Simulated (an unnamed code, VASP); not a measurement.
**Two plane-wave programs on SnS2**

File POSCAR:

```
SnS2
1.0
    3.6607548065      0.0000000000      0.0000000000
   -1.8303774033      3.1703066595      0.0000000000
    0.0000000000      0.0000000000      5.9617808569
Sn S
1 2
Direct
    0.0000000000      0.0000000000      0.0000000000
    0.3333333333      0.6666666667      0.2455905360
    0.6666666667      0.3333333333      0.7544094640
```

The input INCAR.step1:

```
ALGO = Normal
EDIFF = 1E-5
ENCUT = 550
GGA = PE
GGA_COMPAT = F
ISMEAR = 0
LASPH = T
LCHARG = F
LNONCOLLINEAR = T
LREAL = F
LSORBIT = T
LWAVE = T
MAGMOM = 0 0 0 0 0 0 0 0 0
NBANDS = 39
NELM = 200
PREC = Accurate
SIGMA = 0.01
```

INCAR.step2

```
ALGO = Normal
EDIFF = 1E-6
ENCUT = 550
GGA_COMPAT = F
ISIF = 2
ISMEAR = 0
ISTART = 1
LASPH = T
LCHARG = F
LMIXTAU = T
LNONCOLLINEAR = T
LORBIT = 11
LORBMOM = T
LREAL = F
LSORBIT = T
LWAVE = F
MAGMOM = 0 0 0 0 0 0 0 0 0
METAGGA = R2SCAN
NBANDS = 39
NELM = 200
PREC = Accurate
SIGMA = 0.01
```

KPOINTS

```
k-points
0
Gamma
  12 12 4
```

Input for the unnamed code:

```yaml
crystal:
  lattice:
    - [3.6607548065, 0.0, 0.0]
    - [-1.8303774033, 3.1703066595, 0.0]
    - [0.0, 0.0, 5.9617808569]
  atoms:
    - { symbol: Sn, position: [0.0, 0.0, 0.0] }
    - { symbol: S, position: [0.3333333333, 0.6666666667, 0.245590536] }
    - { symbol: S, position: [0.6666666667, 0.3333333333, 0.754409464] }
kpoints:
  mp_grid: { grid: [12, 12, 4] }
  band_path:
    path:
      - [0.0, 0.0, 0.0]
      - [0.5, 0.0, 0.0]
      - [0.3333333333, 0.3333333333, 0.0]
      - [0.0, 0.0, 0.5]
      - [0.5, 0.0, 0.5]
      - [0.3333333333, 0.3333333333, 0.5]
      - [0.0, -0.5, 0.25]
      - [-0.078125, 0.15625, 0.0]
      - [0.0, 0.463542, 0.322917]
    npoints: 1
hamiltonian:
  xc: r2scan
scf:
  occupations: { method: fixed }
  n_extra_bands: 8
magnetization:
  noncollinear: true
  spin_orbit: true
output:
  forces: true
  stress: true
  eigenvalues: true
```

Alike in both runs: task single point; functional r2SCAN; k mesh 12 × 12 × 4; non-collinear spin, spin-orbit coupling.

|  | VASP | unnamed code |
| --- | --- | --- |
| version | VASP 6.6.1 | unnamed code |
| potentials or method | VASP PAW PBE potentials, release 64 (Sn_d, S) | plane waves, PAW |
| plane-wave cutoff (eV) | 550 | 500 |
| occupations | gaussian, width 0.01 eV | fixed |
| valence electrons in the cell | 26 | 26 |

|  | VASP | unnamed code | unnamed code less VASP |
| --- | --- | --- | --- |
| pressure (GPa) | 0.8 | 0.9 | +0.04 |
| rms of the force components (eV/Å) | 0.018 | 0.019 | +0.0007 |

VASP's potentials were made for PBE, not for r2SCAN. Atom by atom the forces differ by 0.001 eV/Å (rms over components).

How long it took:

|  | unnamed code | VASP |
| --- | --- | --- |
| wall time | 8.6 s | not given |
| run on | 2 threads | 1 core |
| processor | AMD EPYC 7R13 (Zen 3) | virtual AMD Turin |
| GPUs | 1 NVIDIA H100 GPU | none |
| launch command | not recorded | `mpirun -np 1 vasp_ncl > vasp.out` |

Each time is that of a single run on a shared host, so it is rough. A time includes anything else that the run computed. The unnamed code was a development build.
